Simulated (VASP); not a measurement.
# SiNi (Pmmn) in VASP: further runs, part 2 of 2

VASP 6.6.1.

### 5 Single point, PBE (11.96 Å³/atom)

This run uses another cell than the first one, of 11.96 Å³/atom.

File INCAR:

```
SYSTEM = SiNi
PREC = Accurate
ENCUT = 520
EDIFF = 1E-7
ISMEAR = -1
SIGMA = 0.15
LREAL = .FALSE.
LASPH = .TRUE.
NELM = 60
ALGO = Normal
ISIF = 2
LWAVE = .FALSE.
LCHARG = .FALSE.
GGA = PE
NBANDS = 22
```

File KPOINTS:

```
regular mesh
0
G
  14 12 10
  0 0 0
```

File POSCAR:

```
SiNi
1.0
    3.0852589009      0.0000000000      0.0000000000
    0.0000000000      3.2779419718      0.0000000000
    0.0000000000      0.0000000000      4.7302878165
Si Ni
2 2
Direct
    0.5000000000      0.5000000000      0.8426970152
    0.0000000000      0.0000000000      0.1573029848
    0.5000000000      0.5000000000      0.3414351224
    0.0000000000      0.0000000000      0.6585648776
```

Potentials or basis: VASP PAW PBE potentials, release 64 (Si, Ni).

On the command line:

```sh
$ cat potpaw_PBE.64/Si/POTCAR potpaw_PBE.64/Ni/POTCAR > POTCAR
$ mpirun -np 1 vasp_std > vasp.out
```

OUTCAR:

```text
SYSTEM = SiNi
   PREC = Accurate
   ENCUT = 520
   EDIFF = 1E-7
   ISMEAR = -1
   LREAL = .FALSE.
   LASPH = .TRUE.
   NELM = 60
   ISIF = 2
   GGA = PE

 ion  position               nearest neighbor table
   1  0.500  0.500  0.843-   3 2.36   3 2.37   4 2.41   4 2.41   4 2.41   4 2.41   2 2.70   2 2.70
                             2 2.70   2 2.70
   2  0.000  0.000  0.157-   4 2.36   4 2.37   3 2.41   3 2.41   3 2.41   3 2.41   1 2.70   1 2.70
                             1 2.70   1 2.70
   3  0.500  0.500  0.341-   1 2.36   1 2.37   2 2.41   2 2.41   2 2.41   2 2.41   4 2.70   4 2.70
                             4 2.70   4 2.70
   4  0.000  0.000  0.659-   2 2.36   2 2.37   1 2.41   1 2.41   1 2.41   1 2.41   3 2.70   3 2.70
                             3 2.70   3 2.70

  LATTYP: Found a simple orthorhombic cell.
 ALAT       =     3.0852589009
 B/A-ratio  =     1.0624528045
 C/A-ratio  =     1.5331899100

  Lattice vectors:

 A1 = (   3.0852589009,   0.0000000000,   0.0000000000)
 A2 = (   0.0000000000,   3.2779419718,   0.0000000000)
 A3 = (   0.0000000000,   0.0000000000,   4.7302878165)

Analysis of symmetry for initial positions (statically):
=====================================================================
 Subroutine PRICEL returns:
 Original cell was already a primitive cell.

 Routine SETGRP: Setting up the symmetry group for a
 simple orthorhombic supercell.

 Subroutine GETGRP returns: Found  8 space group operations
 (whereof  4 operations were pure point group operations)
 out of a pool of  8 trial point group operations.

The static configuration has the point symmetry C_2v.
 The point group associated with its full space group is D_2h.

Analysis of symmetry for dynamics (positions and initial velocities):
=====================================================================
 Subroutine PRICEL returns:
 Original cell was already a primitive cell.

 Routine SETGRP: Setting up the symmetry group for a
 simple orthorhombic supercell.

 Subroutine GETGRP returns: Found  8 space group operations
 (whereof  4 operations were pure point group operations)
 out of a pool of  8 trial point group operations.

The dynamic configuration has the point symmetry C_2v.
 The point group associated with its full space group is D_2h.

 Subroutine INISYM returns: Found  8 space group operations
 (whereof  4 operations are pure point group operations),
 and found     1 'primitive' translations

----------------------------------------------------------------------------------------

                                     Primitive cell

  volume of cell :      47.8388

  direct lattice vectors                    reciprocal lattice vectors
     3.085258901  0.000000000  0.000000000     0.324121907  0.000000000  0.000000000
     0.000000000  3.277941972  0.000000000     0.000000000  0.305069464  0.000000000
     0.000000000  0.000000000  4.730287816     0.000000000  0.000000000  0.211403627

  length of vectors
     3.085258901  3.277941972  4.730287816     0.324121907  0.305069464  0.211403627

  position of ions in fractional coordinates (direct lattice)
     0.500000000  0.500000000  0.842697015
     0.000000000  0.000000000  0.157302985
     0.500000000  0.500000000  0.341435122
[... 22 lines left out ...]
     0.000000000  0.000000000  0.021140363     0.000000000  0.000000000  0.100000000

  Length of vectors
     0.023151565  0.025422455  0.021140363

  Shift w.r.t. Gamma in fractional coordinates (k-lattice)
     0.000000000  0.000000000  0.000000000

 Subroutine IBZKPT returns following result:
 ===========================================

 Found    336 irreducible k-points:

 Following reciprocal coordinates:
            Coordinates               Weight
  0.000000  0.000000  0.000000      1.000000
  0.071429  0.000000  0.000000      2.000000
  0.142857  0.000000  0.000000      2.000000
  0.214286  0.000000  0.000000      2.000000
  0.285714  0.000000  0.000000      2.000000
  0.357143  0.000000  0.000000      2.000000
[... 16 lines left out ...]
  0.428571  0.166667  0.000000      4.000000
  0.500000  0.166667  0.000000      2.000000
 [... further k-points ...]
   k-points           NKPTS =    336   k-points in BZ     NKDIM =    336   number of bands    NBANDS=     22
   number of dos      NEDOS =    301   number of ions     NIONS =      4
   total plane-waves  NPLWV =  20736
   dimension x,y,z NGX =    24 NGY =   24 NGZ =   36
   dimension x,y,z NGXF=    48 NGYF=   48 NGZF=   72
   ions per type =               2   2
   NGX,Y,Z   is equivalent  to a cutoff of  12.93, 12.17, 12.65 a.u.
   NGXF,Y,Z  is equivalent  to a cutoff of  25.86, 24.34, 25.30 a.u.
 SYSTEM =  SiNi
   PREC   = accura    normal or accurate (medium, high low for compatibility)
   ISTART =      0    job   : 0-new  1-cont  2-samecut
   ICHARG =      2    charge: 1-file 2-atom 10-const
   ISPIN  =      1    spin polarized calculation?
   LNONCOLLINEAR =      F non collinear calculations
   LSORBIT =      F    spin-orbit coupling
   LASPH  =      T    aspherical Exc in radial PAW
   ENCUT  =  520.0 eV  38.22 Ry    6.18 a.u.   5.74  6.09  8.80*2*pi/ulx,y,z
   NELM   =     60;   NELMIN=  2; NELMDL= -5     # of ELM steps
   EDIFF  = 0.1E-06   stopping-criterion for ELM
   LREAL  =      F    real-space projection
   EDIFFG = 0.1E-05   stopping-criterion for IOM
   NSW    =      0    number of steps for IOM
   IBRION =     -1    ionic relax: 0-MD 1-quasi-New 2-CG
   NFREE  =      0    steps in history (QN), initial steepest desc. (CG)
   ISIF   =      2    stress and relaxation
   ISYM   =      2    0-nonsym 1-usesym 2-fastsym
   POTIM  = 0.5000    time-step for ionic-motion
   TEBEG  =    0.0;   TEEND  =   0.0 temperature during run
   PSTRESS=    0.0 pullay stress
   NELECT =      28.0000    total number of electrons
   NUPDOWN=      -1.0000    fix difference up-down
   EMIN   =  10.00;   EMAX   =-10.00  energy-range for DOS
   EFERMI =   0.00;   METHOD = LEGACY
   ISMEAR =    -1;   SIGMA  =   0.15  broadening in eV -4-tet -1-fermi 0-gaus
   EFERMI_NEDOS =   21; number of points for ismear=-14 and -15
   IALGO  =     38    algorithm
   IMIX   =      4    mixing-type and parameters
     AMIX     =   0.40;   BMIX     =  1.00
     AMIX_MAG =   1.60;   BMIX_MAG =  1.00
  volume/ion in A,a.u.               =      11.96        80.71
  Fermi-wavevector in a.u.,A,eV,Ry     =   1.369412  2.587813 25.514847  1.875288
  Thomas-Fermi vector in A             =   2.495289
   LORBIT       =      0    0 simple, 1 ext, 2 COOP (PROOUT), +10 PAW based schemes
   GGA     = PE    functional components
   LHFCALC =     F    Hartree Fock is set to
   AEXX    =    0.0000 exact exchange contribution
   IVDW    =     0    specifies the selected vdW correction
   LEPSILON=     F    determine dielectric tensor
   LRPA    =     F    only Hartree local field effects (RPA)
 non-spin polarized calculation
  energy-cutoff  :      520.00
  volume of cell :       47.84
 maximum number of plane-waves:      1308
 NGX is ok and might be reduce to    24

 number of electron      28.0000036 magnetization

 Free energy of the ion-electron system (eV)
  ---------------------------------------------------
  ext. energy  EPLUGINS =         0.00000000
  ---------------------------------------------------
  free energy    TOTEN  =       -23.64560151 eV

  energy without entropy =      -23.55635699  energy(sigma->0) =      -23.60097925

 E-fermi :  10.7929     XC(G=0): -12.3179

 val. band max:       10.7883223403   @ k =   0.2857   0.1667   0.5000
 cond. band min:      10.7940407182   @ k =   0.3571   0.5000   0.5000
 fundamental gap:      0.0057183780
 Fermi energy:        10.7928987099

 k-point     1 :       0.0000    0.0000    0.0000
  band No.  band energies     occupation
      1      -2.7238      2.00000
      2       2.9377      2.00000
      3       4.6178      2.00000
      4       6.9037      2.00000
      5       7.4859      2.00000
      6       7.9030      2.00000
[... 589 lines left out ...]
     21      19.4117      0.00000
     22      19.4117      0.00000

 [... further k-points ...]
[... 5 lines left out ...]
  --------------------------------------------------------------------------------------
  -------------------------------------------------------------------------------------
  Total       -0.9339348     -0.9258631     -0.8477338      0.0000000      0.0000000      0.0000000
  in kB      -31.2785550    -31.0082270    -28.3915866      0.0000000      0.0000000      0.0000000
  external PRESSURE =     -30.2261229 kB  Pullay stress =       0.0000000 kB

 VOLUME and BASIS-vectors are now :
 -----------------------------------------------------------------------------
  energy-cutoff  :      520.00
  volume of cell :       47.84
      direct lattice vectors                 reciprocal lattice vectors
     3.085258901  0.000000000  0.000000000     0.324121907  0.000000000  0.000000000
     0.000000000  3.277941972  0.000000000     0.000000000  0.305069464  0.000000000
     0.000000000  0.000000000  4.730287816     0.000000000  0.000000000  0.211403627

 POSITION                                       TOTAL-FORCE (eV/Angst)
 -----------------------------------------------------------------------------------
      1.54263      1.63897      3.98620         0.000000      0.000000      0.004363
      0.00000      0.00000      0.74409         0.000000      0.000000     -0.004363
      1.54263      1.63897      1.61509         0.000000      0.000000      0.005202
      0.00000      0.00000      3.11520         0.000000      0.000000     -0.005202
 -----------------------------------------------------------------------------------
    total drift:                                0.000000     -0.000000      0.000000

  FREE ENERGIE OF THE ION-ELECTRON SYSTEM (eV)
  ---------------------------------------------------
  free  energy   TOTEN  =       -23.6456015100 eV

  energy  without entropy=      -23.5563569861  energy(sigma->0) =      -23.60097925
```

OSZICAR:

```text
N       E                     dE             d eps       ncg     rms          rms(c)
DAV:   1     0.140968631621E+03    0.14097E+03   -0.12336E+04 14792   0.149E+03
DAV:   2    -0.190851657400E+02   -0.16005E+03   -0.15106E+03 14994   0.284E+02
DAV:   3    -0.268574670171E+02   -0.77723E+01   -0.75688E+01 17884   0.743E+01
DAV:   4    -0.270309766748E+02   -0.17351E+00   -0.17329E+00 16854   0.100E+01
DAV:   5    -0.270363159048E+02   -0.53392E-02   -0.53387E-02 18428   0.187E+00    0.191E+01
DAV:   6    -0.324368667704E+02   -0.54006E+01   -0.56088E+01 17396   0.143E+02    0.275E+01
DAV:   7    -0.237049740920E+02    0.87319E+01   -0.20848E+01 17062   0.904E+01    0.393E+00
DAV:   8    -0.236829372431E+02    0.22037E-01   -0.19714E+00 22440   0.153E+01    0.232E+00
DAV:   9    -0.236462023785E+02    0.36735E-01   -0.17990E-01 20208   0.597E+00    0.453E-01
DAV:  10    -0.236460554527E+02    0.14693E-03   -0.50714E-03 21446   0.909E-01    0.285E-01
DAV:  11    -0.236456209008E+02    0.43455E-03   -0.86670E-04 22466   0.451E-01    0.546E-02
DAV:  12    -0.236456101816E+02    0.10719E-04   -0.58296E-05 18240   0.717E-02    0.295E-02
DAV:  13    -0.236456023853E+02    0.77963E-05   -0.97910E-06 23360   0.443E-02    0.100E-02
DAV:  14    -0.236456016795E+02    0.70573E-06   -0.20666E-06 19602   0.966E-03    0.256E-03
DAV:  15    -0.236456013647E+02    0.31484E-06   -0.18598E-07 10864   0.715E-03    0.109E-03
DAV:  16    -0.236456015322E+02   -0.16754E-06   -0.56820E-08  9132   0.401E-03    0.489E-04
DAV:  17    -0.236456015100E+02    0.22258E-07   -0.17410E-08  8862   0.182E-03
   1 F= -.23645602E+02 E0= -.23600979E+02  d E =-.892445E-01
```

stdout:

```text
POSCAR found type information on POSCAR SiNi
 POSCAR found :  2 types and       4 ions
 scaLAPACK will be used
 LDA part: xc-table for (Slater+PW92), standard interpolation
 POSCAR, INCAR and KPOINTS ok, starting setup
 FFT: planning ... GRIDC
 FFT: planning ... GRID_SOFT
 FFT: planning ... GRID
 WAVECAR not read
 entering main loop
```

Wall time 2.1 min (1 thread of Intel Xeon 6975P-C (Granite Rapids), shared host); peak memory 0.39 GiB.

Results:

```yaml
Free_energy: -23.6456 eV
Pressure: -3.0 GPa
Largest_force: 0.005 eV/Å
Band_gap_on_the_k_mesh: zero (bands 14 and 15 overlap by 2.61 eV)
```

Forces on the atoms (eV/Å):
```
Si   0.000  0.000  0.004
Si   0.000  0.000 -0.004
Ni   0.000  0.000  0.005
Ni   0.000  0.000 -0.005
```

Caveat: the cell stands under tension. Spin polarisation is off, so any magnetic state and its effect on volume and gap are missing.

### 6 Overview

```csv
potentials or basis,cell,k mesh,cutoff (eV),smearing,gap on the mesh (eV),pressure (GPa),largest force (eV/Å)
"VASP PAW PBE potentials, release 64 (Si, Ni_sv_GW)","a = 3.258, b = 4.709, c = 3.055 Å, 4 atoms, atomic positions A",11 × 8 × 11,690,gaussian 0.1 eV,none,-0.6,0.01
"VASP PAW PBE potentials, release 64 (Si, Ni)","a = 3.043, b = 3.270, c = 4.713 Å, 4 atoms, atomic positions B",14 × 12 × 10,520,fermi-dirac 0.15 eV,none,0.1,0.01
"VASP PAW PBE potentials, release 64 (Si, Ni)","a = 3.085, b = 3.278, c = 4.730 Å, 4 atoms, atomic positions C",14 × 12 × 10,520,fermi-dirac 0.15 eV,none,-3.0,0.01
```

Alike in all rows: task single point; level PBE; no spin polarisation.

Caveats: the cell stands under tension (at least some runs).

Total energies depend on the potentials used, so only differences within one code and one set of settings carry meaning.
